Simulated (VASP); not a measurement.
# MgO (I4/mmm) in VASP: further runs

MgO is run at these levels: LDA; tasks: relaxation of the atoms, single point.

Everything below comes from runs of VASP 6.6.1. Logs are shortened: lines on timing, memory, paths and dates and some standing lists are left out, and cuts for length are marked.

### Step 1. The cell of the first run

Symmetry: I4/mmm, No. 139, tetragonal system. Conventional cell: a = 2.971 Å, b = 2.971 Å, c = 4.136 Å, α = 90.00°, β = 90.00°, γ = 90.00°. Mg (site symmetry 4/mmm) has 6 O at 2.07 to 2.10 Å within 2.7 Å. Within 2.7 Å of O (site symmetry 4/mmm) lie 6 Mg at 2.07 to 2.10 Å.

### Step 2. Relaxation of the atoms, LDA (strained cell)

INCAR

```
SYSTEM = MgO
PREC = Accurate
ENCUT = 520
EDIFF = 1E-7
ISMEAR = 0
SIGMA = 0.02
LREAL = .FALSE.
LASPH = .TRUE.
NELM = 120
ALGO = Normal
ISIF = 2
LWAVE = .FALSE.
LCHARG = .FALSE.
GGA = CA
IBRION = 2
NSW = 60
EDIFFG = -0.002
GGA_COMPAT = .FALSE.
NELMIN = 4
```

KPOINTS

```
regular mesh
0
G
  8 8 8
  0 0 0
```

POSCAR

```
MgO
1.0
    0.0000000000      2.1011303085      2.0678450759
    2.1011303085      0.0000000000      2.0678450759
    2.1011303085      2.1011303085      0.0000000000
Mg O
1 1
Direct
    0.0000000000      0.0000000000      0.0000000000
    0.5000000000      0.5000000000      0.5000000000
```

Potentials or basis: VASP PAW LDA potentials, release 64 (Mg, O).

Command:

```console
> cat potpaw_LDA.64/Mg/POTCAR potpaw_LDA.64/O/POTCAR > POTCAR
> mpirun -np 1 vasp_std > vasp.out
```

OUTCAR:

```text
SYSTEM = MgO
   PREC = Accurate
   ENCUT = 520
   EDIFF = 1E-7
   ISMEAR = 0
   LREAL = .FALSE.
   LASPH = .TRUE.
   NELM = 120
   ISIF = 2
   GGA = CA
   IBRION = 2
   NSW = 60
   EDIFFG = -0.002
   NELMIN = 4

 ion  position               nearest neighbor table
   1  0.000  0.000  0.000-   2 2.07   2 2.07   2 2.10   2 2.10   2 2.10   2 2.10
   2  0.500  0.500  0.500-   1 2.07   1 2.07   1 2.10   1 2.10   1 2.10   1 2.10

  LATTYP: Found a body centered tetragonal cell.
 ALAT       =     2.9714469786
 C/A-ratio  =     1.3918101792

  Lattice vectors:

 A1 = (   0.0000000000,  -2.1011303085,  -2.0678450759)
 A2 = (   0.0000000000,   2.1011303085,  -2.0678450759)
 A3 = (   2.1011303085,   0.0000000000,   2.0678450759)

Analysis of symmetry for initial positions (statically):
=====================================================================
 Subroutine PRICEL returns:
 Original cell was already a primitive cell.

 Routine SETGRP: Setting up the symmetry group for a
 body centered tetragonal supercell.

 Subroutine GETGRP returns: Found 16 space group operations
 (whereof 16 operations were pure point group operations)
 out of a pool of 16 trial point group operations.

The static configuration has the point symmetry D_4h.

Analysis of symmetry for dynamics (positions and initial velocities):
=====================================================================
 Subroutine PRICEL returns:
 Original cell was already a primitive cell.

 Routine SETGRP: Setting up the symmetry group for a
 body centered tetragonal supercell.

 Subroutine GETGRP returns: Found 16 space group operations
 (whereof 16 operations were pure point group operations)
 out of a pool of 16 trial point group operations.

The dynamic configuration has the point symmetry D_4h.

 Subroutine INISYM returns: Found 16 space group operations
 (whereof 16 operations are pure point group operations),
 and found     1 'primitive' translations

----------------------------------------------------------------------------------------

                                     Primitive cell

  volume of cell :      18.2580

  direct lattice vectors                    reciprocal lattice vectors
     0.000000000  2.101130309  2.067845076    -0.237967154  0.237967154  0.241797611
     2.101130309  0.000000000  2.067845076     0.237967154 -0.237967154  0.241797611
     2.101130309  2.101130309  0.000000000     0.237967154  0.237967154 -0.241797611

  length of vectors
     2.948004720  2.948004720  2.971446979     0.414394519  0.414394519  0.414394519

  position of ions in fractional coordinates (direct lattice)
     0.000000000  0.000000000  0.000000000
     0.500000000  0.500000000  0.500000000

  ion indices of the primitive-cell ions
   primitive index   ion index
                 1           1
                 2           2

----------------------------------------------------------------------------------------

 KPOINTS: regular mesh

Automatic generation of k-mesh.
 Grid dimensions read from file:
 generate k-points for:    8    8    8

 Generating k-lattice:

  Cartesian coordinates                     Fractional coordinates (reciprocal lattice)
    -0.029745894  0.029745894  0.030224701     0.125000000  0.000000000  0.000000000
     0.029745894 -0.029745894  0.030224701     0.000000000  0.125000000  0.000000000
     0.029745894  0.029745894 -0.030224701    -0.000000000 -0.000000000  0.125000000

  Length of vectors
     0.051799315  0.051799315  0.051799315

  Shift w.r.t. Gamma in fractional coordinates (k-lattice)
     0.000000000  0.000000000  0.000000000

 Subroutine IBZKPT returns following result:
 ===========================================

 Found     59 irreducible k-points:

 Following reciprocal coordinates:
            Coordinates               Weight
  0.000000  0.000000  0.000000      1.000000
  0.125000  0.000000  0.000000      8.000000
  0.250000  0.000000  0.000000      8.000000
  0.375000  0.000000  0.000000      8.000000
  0.500000  0.000000  0.000000      4.000000
  0.125000  0.125000  0.000000      2.000000
[... 16 lines left out ...]
  0.250000  0.000000  0.125000     16.000000
  0.375000  0.000000  0.125000     16.000000
 [... further k-points ...]
   k-points           NKPTS =     59   k-points in BZ     NKDIM =     59   number of bands    NBANDS=      8
   number of dos      NEDOS =    301   number of ions     NIONS =      2
   total plane-waves  NPLWV =  13824
   dimension x,y,z NGX =    24 NGY =   24 NGZ =   24
   dimension x,y,z NGXF=    48 NGYF=   48 NGZF=   48
   ions per type =               1   1
   NGX,Y,Z   is equivalent  to a cutoff of  13.53, 13.53, 13.43 a.u.
   NGXF,Y,Z  is equivalent  to a cutoff of  27.07, 27.07, 26.85 a.u.
 SYSTEM =  MgO
   PREC   = accura    normal or accurate (medium, high low for compatibility)
   ISTART =      0    job   : 0-new  1-cont  2-samecut
   ICHARG =      2    charge: 1-file 2-atom 10-const
   ISPIN  =      1    spin polarized calculation?
   LNONCOLLINEAR =      F non collinear calculations
   LSORBIT =      F    spin-orbit coupling
   LASPH  =      T    aspherical Exc in radial PAW
   ENCUT  =  520.0 eV  38.22 Ry    6.18 a.u.   5.48  5.48  5.52*2*pi/ulx,y,z
   NELM   =    120;   NELMIN=  4; NELMDL= -5     # of ELM steps
   EDIFF  = 0.1E-06   stopping-criterion for ELM
   LREAL  =      F    real-space projection
   EDIFFG = -.2E-02   stopping-criterion for IOM
   NSW    =     60    number of steps for IOM
   IBRION =      2    ionic relax: 0-MD 1-quasi-New 2-CG
   NFREE  =      1    steps in history (QN), initial steepest desc. (CG)
   ISIF   =      2    stress and relaxation
   ISYM   =      2    0-nonsym 1-usesym 2-fastsym
   POTIM  = 0.5000    time-step for ionic-motion
   TEBEG  =    0.0;   TEEND  =   0.0 temperature during run
   PSTRESS=    0.0 pullay stress
   NELECT =       8.0000    total number of electrons
   NUPDOWN=      -1.0000    fix difference up-down
   EMIN   =  10.00;   EMAX   =-10.00  energy-range for DOS
   EFERMI =   0.00;   METHOD = LEGACY
   ISMEAR =     0;   SIGMA  =   0.02  broadening in eV -4-tet -1-fermi 0-gaus
   EFERMI_NEDOS =   21; number of points for ismear=-14 and -15
   IALGO  =     38    algorithm
   IMIX   =      4    mixing-type and parameters
     AMIX     =   0.40;   BMIX     =  1.00
     AMIX_MAG =   1.60;   BMIX_MAG =  1.00
  volume/ion in A,a.u.               =       9.13        61.61
  Fermi-wavevector in a.u.,A,eV,Ry     =   1.243427  2.349736 21.036101  1.546110
  Thomas-Fermi vector in A             =   2.377738
   LORBIT       =      0    0 simple, 1 ext, 2 COOP (PROOUT), +10 PAW based schemes
   GGA     = CA    functional components
   LHFCALC =     F    Hartree Fock is set to
   AEXX    =    0.0000 exact exchange contribution
   IVDW    =     0    specifies the selected vdW correction
   LEPSILON=     F    determine dielectric tensor
   LRPA    =     F    only Hartree local field effects (RPA)
 conjugate gradient relaxation of ions
 non-spin polarized calculation
 Gauss-broadening in eV      SIGMA  =   0.02
  energy-cutoff  :      520.00
  volume of cell :       18.26
 maximum number of plane-waves:       531
 NGX is ok and might be reduce to    24

 number of electron       8.0000003 magnetization

 Free energy of the ion-electron system (eV)
  ---------------------------------------------------
  ext. energy  EPLUGINS =         0.00000000
  ---------------------------------------------------
  free energy    TOTEN  =       -13.43801530 eV

  energy without entropy =      -13.43801530  energy(sigma->0) =      -13.43801530

 E-fermi :   3.1788     XC(G=0): -11.7027

 val. band max:        3.0683344648   @ k =   0.0000   0.0000   0.0000
 cond. band min:       7.9381209428   @ k =   0.0000   0.0000   0.0000
 fundamental gap:      4.8697864779
 Fermi energy:         3.1788388768

 k-point     1 :       0.0000    0.0000    0.0000
  band No.  band energies     occupation
      1     -14.0682      2.00000
      2       3.0325      2.00000
      3       3.0683      2.00000
      4       3.0683      2.00000
      5       7.9381      0.00000
      6      18.6521      0.00000
      7      18.6521      0.00000
      8      18.8251      0.00000

 k-point     2 :       0.1250    0.0000    0.0000
  band No.  band energies     occupation
      1     -13.8909      2.00000
      2       2.0820      2.00000
      3       2.9401      2.00000
      4       2.9536      2.00000
      5       8.8409      0.00000
      6      17.0514      0.00000
      7      19.0150      0.00000
      8      19.1460      0.00000

 k-point     3 :       0.2500    0.0000    0.0000
  band No.  band energies     occupation
      1     -13.4279      2.00000
      2       0.3175      2.00000
      3       2.6904      2.00000
      4       2.6985      2.00000
      5      10.2437      0.00000
      6      15.5532      0.00000
      7      19.4828      0.00000
      8      19.7317      0.00000

 k-point     4 :       0.3750    0.0000    0.0000
  band No.  band energies     occupation
      1     -12.8996      2.00000
      2      -1.1615      2.00000
      3       2.4439      2.00000
      4       2.4713      2.00000
      5      10.8723      0.00000
      6      15.4474      0.00000
      7      19.2807      0.00000
      8      19.6357      0.00000

 k-point     5 :       0.5000    0.0000    0.0000
  band No.  band energies     occupation
      1     -12.6548      2.00000
      2      -1.7454      2.00000
      3       2.3461      2.00000
      4       2.3809      2.00000
      5      10.9324      0.00000
      6      15.7138      0.00000
      7      19.1085      0.00000
      8      19.4814      0.00000
[... 177 lines left out ...]
 k-point    22 :       0.1250    0.0000    0.1250
  band No.  band energies     occupation
      1     -13.8376      2.00000
      2       2.0130      2.00000
      3       2.7879      2.00000
      4       2.8367      2.00000
      5       9.1385      0.00000
      6      16.5156      0.00000
      7      19.2453      0.00000
      8      19.3359      0.00000

 k-point    23 :       0.2500    0.0000    0.1250
  band No.  band energies     occupation
      1     -13.4786      2.00000
      2       0.7402      2.00000
      3       2.5304      2.00000
      4       2.5695      2.00000
      5      10.4155      0.00000
      6      15.2166      0.00000
      7      19.2838      0.00000
      8      19.8546      0.00000

 k-point    24 :       0.3750    0.0000    0.1250
  band No.  band energies     occupation
      1     -12.9740      2.00000
      2      -0.6542      2.00000
      3       2.1473      2.00000
      4       2.3344      2.00000
      5      11.4070      0.00000
      6      14.9641      0.00000
      7      18.2960      0.00000
      8      19.9739      0.00000

 [... further k-points ...]

------------------------ aborting loop because EDIFF is reached ----------------------------------------

  FORCE on cell =-STRESS in cart. coord.  units (eV):
  Direction    XX          YY          ZZ          XY          YZ          ZX
  --------------------------------------------------------------------------------------
  -------------------------------------------------------------------------------------
  Total       -0.5984744     -0.5984744     -0.1988886      0.0000000      0.0000000      0.0000000
  in kB      -52.5172733    -52.5172733    -17.4528528      0.0000000      0.0000000      0.0000000
  external PRESSURE =     -40.8291332 kB  Pullay stress =       0.0000000 kB

 VOLUME and BASIS-vectors are now :
 -----------------------------------------------------------------------------
  energy-cutoff  :      520.00
  volume of cell :       18.26
      direct lattice vectors                 reciprocal lattice vectors
     0.000000000  2.101130309  2.067845076    -0.237967154  0.237967154  0.241797611
     2.101130309  0.000000000  2.067845076     0.237967154 -0.237967154  0.241797611
     2.101130309  2.101130309  0.000000000     0.237967154  0.237967154 -0.241797611

 POSITION                                       TOTAL-FORCE (eV/Angst)
 -----------------------------------------------------------------------------------
      0.00000      0.00000      0.00000         0.000000     -0.000000      0.000000
      2.10113      2.10113      2.06785        -0.000000      0.000000     -0.000000
 -----------------------------------------------------------------------------------
    total drift:                               -0.000000     -0.000000      0.000000

  FREE ENERGIE OF THE ION-ELECTRON SYSTEM (eV)
  ---------------------------------------------------
  free  energy   TOTEN  =       -13.4380153040 eV

  energy  without entropy=      -13.4380153040  energy(sigma->0) =      -13.43801530

 reached required accuracy - stopping structural energy minimisation
```

It took 13 s on 1 thread of Intel Xeon 8481C, shared host; peak memory 0.13 GiB.

What came out:

```
Free energy             : -13.4380 eV
Pressure after relaxing : -4.1 GPa
Band gap on the k mesh  : 4.87 eV
```

Stress tensor (GPa, compression positive):
```
-5.25  0.00  0.00
 0.00 -5.25  0.00
 0.00  0.00 -1.75
```

Final structure:
```
CELL_PARAMETERS angstrom
0.00000 2.10113 2.06785
2.10113 0.00000 2.06785
2.10113 2.10113 0.00000
ATOMIC_POSITIONS crystal
Mg 0.00000 0.00000 0.00000
O 0.50000 0.50000 0.50000
```

Caveat: the cell differs from its parent crystal (strained cell).

### Step 3. Single point, LDA (strained cell)

INCAR

```
  PREC = Accurate
  ENCUT = 600
  EDIFF = 1E-6
  ISMEAR = 0
  SIGMA = 0.02
  LREAL = F
  LASPH = T
  NELM = 120
  ALGO = Normal
  ISIF = 2
  LWAVE = F
  LCHARG = F
  NBANDS = 11
  GGA_COMPAT = F
```

KPOINTS

```
regular mesh
0
Gamma
  8 8 8
```

POSCAR

```
MgO
1.0
    0.0000000000      2.1011303085      2.0688725891
    2.1011303085      0.0000000000      2.0688725891
    2.1011303085      2.1011303085      0.0000000000
Mg O
1 1
Direct
    0.0000000000      0.0000000000      0.0000000000
    0.5000000000      0.5000000000      0.5000000000
```

Potentials or basis: VASP PAW LDA potentials, release 64 (Mg, O).

Command:

```console
> cat potpaw_LDA.64/Mg/POTCAR potpaw_LDA.64/O/POTCAR > POTCAR
> mpirun -np 1 vasp_std > vasp.out
```

It took 6.1 s on 1 thread of Intel Xeon 8481C, shared host; peak memory 0.14 GiB.

Results (log left out):

```yaml
Free_energy: -13.4412 eV
Pressure: -4.4 GPa
Band_gap_on_the_k_mesh: 4.87 eV
```

Stress tensor (GPa, compression positive):
```
-5.56  0.00  0.00
 0.00 -5.56  0.00
 0.00  0.00 -2.18
```

Levels at points of the mesh, in eV from the valence-band top:
```csv
k point,band 1,band 2,band 3,band 4,band 5,band 6,band 7,band 8
"(0.00, 0.00, 0.00)",-17.13,-0.03,0.00,0.00,4.87,15.59,15.59,15.75
"(0.50, 0.00, 0.00)",-15.72,-4.81,-0.72,-0.69,7.86,12.64,16.04,16.40
"(0.50, 0.50, 0.00)",-15.41,-4.22,-1.46,-1.46,8.79,9.92,13.26,18.84
"(0.50, 0.00, 0.50)",-15.46,-4.28,-1.44,-1.34,8.96,9.95,13.05,18.87
```

Caveat: the cell differs from its parent crystal (strained cell); the cell stands under tension.

### Step 4. Relaxation of the atoms, LDA (strained cell)

INCAR

```
SYSTEM = MgO
PREC = Accurate
ENCUT = 520
EDIFF = 1E-7
ISMEAR = 0
SIGMA = 0.02
LREAL = .FALSE.
LASPH = .TRUE.
NELM = 120
ALGO = Normal
ISIF = 2
LWAVE = .FALSE.
LCHARG = .FALSE.
IBRION = 2
NSW = 60
EDIFFG = -0.002
GGA_COMPAT = .FALSE.
NELMIN = 4
```

KPOINTS

```
regular mesh
0
G
  8 8 8
  0 0 0
```

POSCAR

```
MgO
1.0
    0.0000000000      2.1011303085      2.0683016842
    2.1011303085      0.0000000000      2.0683016842
    2.1011303085      2.1011303085      0.0000000000
Mg O
1 1
Direct
    0.0000000000      0.0000000000      0.0000000000
    0.5000000000      0.5000000000      0.5000000000
```

Command:

```console
> cat potpaw_LDA.64/Mg/POTCAR potpaw_LDA.64/O/POTCAR > POTCAR
> mpirun -np 1 vasp_std > vasp.out
```

Wall time 6 s (1 thread of Intel Xeon 8481C, shared host); peak memory 0.13 GiB.

It converged, with:

```
Free energy             : -13.4380 eV
Pressure after relaxing : -4.1 GPa
Band gap on the k mesh  : 4.87 eV
```

Stress tensor (GPa, compression positive):
```
-5.27  0.00  0.00
 0.00 -5.27  0.00
 0.00  0.00 -1.82
```

Final structure:
```yaml
crystal:
  lattice:
    - [0.00000, 2.10113, 2.06830]
    - [2.10113, 0.00000, 2.06830]
    - [2.10113, 2.10113, 0.00000]
  atoms:
    - { symbol: Mg, position: [0.00000, 0.00000, 0.00000] }
    - { symbol: O, position: [0.50000, 0.50000, 0.50000] }
```

Levels at points of the mesh, in eV from the valence-band top:
```csv
k point,band 1,band 2,band 3,band 4,band 5,band 6,band 7,band 8
"(0.00, 0.00, 0.00)",-17.14,-0.04,0.00,0.00,4.87,15.58,15.58,15.75
"(0.50, 0.00, 0.00)",-15.72,-4.81,-0.72,-0.69,7.86,12.64,16.04,16.41
"(0.50, 0.50, 0.00)",-15.41,-4.22,-1.46,-1.46,8.79,9.92,13.26,18.84
"(0.50, 0.00, 0.50)",-15.46,-4.28,-1.44,-1.34,8.96,9.95,13.05,18.87
```

Caveat: the cell differs from its parent crystal (strained cell).

(Continued in part 2 of 2.)
